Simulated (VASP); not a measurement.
Crystal: Co.

```xyz
2
Lattice="0.0000 2.5393 2.5393 2.5393 0.0000 2.5393 2.5393 2.5393 0.0000" Properties=species:S:1:pos:R:3 pbc="T T T"
Co    0.0000    0.0000    0.0000
Co    1.2696    1.2696    1.2696
```

This isn't the form of Co at room conditions, which is hcp.

Base run:

```yaml
Program: VASP 6.6.1
Functional: RPBE
Potentials_or_basis: VASP PAW PBE potentials, release 64 (Co)
Cutoff: 520 eV
k_mesh: 12 × 12 × 12
Occupations: fermi-dirac, width 0.05 eV
Spin: collinear spin, ferromagnetic start
Starting_moments: "[2.0, 2.0] μB"
```

Its results: pressure 2.8 GPa; net moment 3.46 μB per cell; site moments Co +1.73 μB.

Task: The run is repeated on the same cell with these changes: functional from RPBE to PBE. What comes out?

Result: Pressure -0.6 GPa; net moment 3.45 μB per cell; site moments Co +1.72 μB.

PBE binds more tightly than RPBE, so the same cell stands under less pressure.

Caveats: the PAW data sets were made with another functional, which shifts forces and pressure a little (at least some runs).

Of two timed runs behind this (inputs of 2 atoms), the shorter took 66 s of wall time and the longer 75 s, on one MPI rank of Intel Xeon 6975P-C (Granite Rapids). Launch command: `mpirun -np 1 vasp_std > vasp.out`. The hosts were shared, so the times are rough.
